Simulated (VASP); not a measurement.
Set up this calculation in VASP 6.6.1, as the native input.

* Task: single point
* Functional: PBE
* Potentials or basis: VASP PAW PBE potentials, release 64 (Y_sv, N)
* Cutoff: 600 eV
* k mesh: 15 × 15 × 15
* Occupations: fermi-dirac, width 0.05 eV
* Spin: no spin polarisation
* Dipole correction: no
* Further INCAR settings: ALGO = Normal; EDIFF = 1e-06; NBANDS = 15

The structure of YN (zincblende type) lies in POSCAR:

```
YN
1.0
    0.0000000000      2.1939223057      2.1939223057
    2.1939223057      0.0000000000      2.1939223057
    2.1939223057      2.1939223057      0.0000000000
Y N
1 1
Direct
    0.0000000000      0.0000000000      0.0000000000
    0.2500000000      0.2500000000      0.2500000000
```

These files were run (other wordings do the same):

INCAR

```
SYSTEM = YN
PREC     = Accurate       ! precision mode
ENCUT    = 600            ! plane-wave cutoff, eV
EDIFF    = 1E-6           ! SCF threshold, eV
ISMEAR   = -1             ! smearing method
SIGMA    = 0.05           ! smearing width, eV
LREAL    = .False.        ! projectors in reciprocal space
LASPH    = .True.         ! aspherical terms in the spheres
NELM     = 120            ! most SCF steps
ALGO     = Normal         ! electronic algorithm
ISIF     = 2              ! what is computed and relaxed
LWAVE    = .False.        ! write WAVECAR
LCHARG   = .False.        ! write CHGCAR
GGA      = PE             ! functional
NBANDS   = 15             ! bands
GGA_COMPAT= .False.
```

KPOINTS

```
regular mesh
0
Gamma
  15 15 15
  0 0 0
```

Potentials or basis: VASP PAW PBE potentials, release 64 (Y_sv, N).

Launch:

```bash
$ cat potpaw_PBE.64/Y_sv/POTCAR potpaw_PBE.64/N/POTCAR > POTCAR
$ mpirun -np 1 vasp_std > vasp.out
```

Results of the run:

```json
{"Pressure": "169.0 GPa", "Band gap on the k mesh": "2.08 eV, indirect (least direct gap 2.74 eV)"}
```

Run time: 37 s on 1 thread of AMD EPYC 9R45 96-Core Processor (Zen 5), with other jobs on the host, peak memory 0.19 GiB.
